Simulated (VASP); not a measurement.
Wanted: the native input for a VASP 6.6.1 run.

```
Task                   : single point
Functional             : PBEsol
Potentials or basis    : VASP PAW PBE potentials, release 64 (Bi_d, Se)
Cutoff                 : 520 eV
k mesh                 : 12 × 12 × 12
Occupations            : gaussian, width 0.03 eV
Spin                   : no spin polarisation
Dipole correction      : no
Further INCAR settings : ALGO = Normal; EDIFF = 1e-07; NBANDS = 32
```

The structure of Bi2Se3 lies in POSCAR:

```
Bi2Se3
1.0
    1.9057793531      1.1003022225      9.9271432000
   -1.9057793531      1.1003022225      9.9271432000
    0.0000000000     -2.2006044450      9.9271432000
Bi Se
2 3
Direct
    0.4008000000      0.4008000000      0.4008000000
    0.5992000000      0.5992000000      0.5992000000
    0.0000000000      0.0000000000      0.0000000000
    0.2117000000      0.2117000000      0.2117000000
    0.7883000000      0.7883000000      0.7883000000
```

This cell differs from its parent crystal: strain -0.080 along x and y, +0.040 along z.

The input as run:

INCAR

```
PREC     = Accurate       # precision mode
ENCUT    = 520            # plane-wave cutoff, eV
EDIFF    = 1E-7           # SCF threshold, eV
ISMEAR   = 0              # smearing method
SIGMA    = 0.03           # smearing width, eV
LREAL    = F              # projectors in reciprocal space
LASPH    = T              # aspherical terms in the spheres
NELM     = 100            # most SCF steps
ALGO     = Normal         # electronic algorithm
ISIF     = 2              # what is computed and relaxed
LWAVE    = F              # write WAVECAR
LCHARG   = F              # write CHGCAR
GGA      = PS             # functional
NBANDS   = 32             # bands
```

KPOINTS

```
regular mesh
0
Gamma
  12 12 12
```

Potentials or basis: VASP PAW PBE potentials, release 64 (Bi_d, Se).

The run is started by

```bash
$ cat potpaw_PBE.64/Bi_d/POTCAR potpaw_PBE.64/Se/POTCAR > POTCAR
$ mpirun -np 1 vasp_std > vasp.out
```

Results of the run:

| Item | Value |
| --- | --- |
| Pressure | 10.2 GPa |
| Largest force | 0.982 eV/Å |
| Band gap on the k mesh | 0.11 eV (least direct gap 0.43 eV) |

Caveat: the cell differs from its parent crystal (strain -0.080 along x and y, +0.040 along z); the stress differs along the axes, from 6 to 12 GPa; the PAW data sets were made with another functional, which shifts forces and pressure a little; spin-orbit coupling is left out, which moves the levels of the heavy elements.

Wall time 110 min on 1 thread of Intel(R) Xeon(R) Platinum 8488C (Sapphire Rapids), with other jobs on the host, peak memory 1.3 GiB.
